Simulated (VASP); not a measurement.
InGaAs2 (an interface model), 4 atoms in the cell. The cell holds layers of an interface, 4 atoms: a = 4.002 Å, b = 5.660 Å, c = 4.274 Å, α = 90.00°, β = 90.00°, γ = 90.00°. 

```yaml
Program: VASP 6.6.1
Task: single point
Functional: PBEsol
Potentials_or_basis: VASP PAW PBE potentials, release 64 (Ga_d, As, In_d)
Cutoff: 400 eV
k_mesh: 6 × 4 × 6
Occupations: fermi-dirac, width 0.05 eV
Spin: no spin polarisation
Dipole_correction: no
Further_INCAR_settings: ALGO = Normal; EDIFF = 1e-06; NBANDS = 26
```

Potentials or basis: VASP PAW PBE potentials, release 64 (Ga_d, As, In_d).

Command:

```console
$ cat potpaw_PBE.64/Ga_d/POTCAR potpaw_PBE.64/As/POTCAR potpaw_PBE.64/In_d/POTCAR > POTCAR
$ mpirun -np 1 vasp_std > vasp.out
```

Hardware: 1 thread of Intel Xeon 6975P-C, on a shared host.

Task: Estimate the wall time of this run.

Result: Run time: 87 s on 1 thread of Intel Xeon 6975P-C, with other jobs on the host, peak memory 0.24 GiB. Counts: scf iterations 13, k points 56.
